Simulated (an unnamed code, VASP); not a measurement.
**One calculation of Ta2N, two programs**

```xyz
3
Lattice="3.0459 0.0000 0.0000 -1.5229 2.6378 0.0000 0.0000 0.0000 4.6316" Properties=species:S:1:pos:R:3 pbc="T T T"
Ta    1.5229    0.8793    3.4569
Ta    0.0000    1.7585    1.1747
N     0.0000    0.0000    0.0000
```

Alike in both runs: task single point; functional PBEsol; k mesh 18 × 18 × 10; occupations gaussian, width 0.15 eV; no spin polarisation.

|  | VASP | unnamed code |
| --- | --- | --- |
| version | VASP 6.6.1 | unnamed code |
| potentials or method | VASP PAW PBE potentials, release 64 (Ta_pv, N) | scalar-relativistic, plane waves, PAW |
| plane-wave cutoff (eV) | 520 | 520 |
| valence electrons in the cell | 27 | 31 |

```tsv
	VASP	unnamed code	unnamed code less VASP
gap on the k mesh at the Fermi level (eV)	none	none	-
pressure (GPa)	22.4	21.5	-0.86
traceless stress, the component that is largest in VASP (GPa)	5.35	5.46	+0.108
rms of the force components (eV/Å)	0.127	0.096	-0.0310
```

VASP's potentials were made for PBE, not for PBEsol, and the unnamed code warns of the same on its side. Atom by atom the forces differ by 0.031 eV/Å (rms over components). A gap of «none» marks a metal or a gap that the smearing closes. VASP's potentials hold 27 valence electrons a cell and the unnamed code's 31, so a difference there can come from the potentials and not from the codes.

Spin-orbit coupling is off throughout.

Run times:

- unnamed code: 4.9 s of wall time on 2 threads of an Intel Xeon 6975P-C (Granite Rapids), started by `dft run input.yaml --threads 2 --pin off --max-ram 4096MiB --backend cpu --events-out ev --progress --plain --runs-dir out`.

Each run was timed once on a host shared with other jobs, which can slow it. A time includes anything else that the run computed. The unnamed code was a development build.
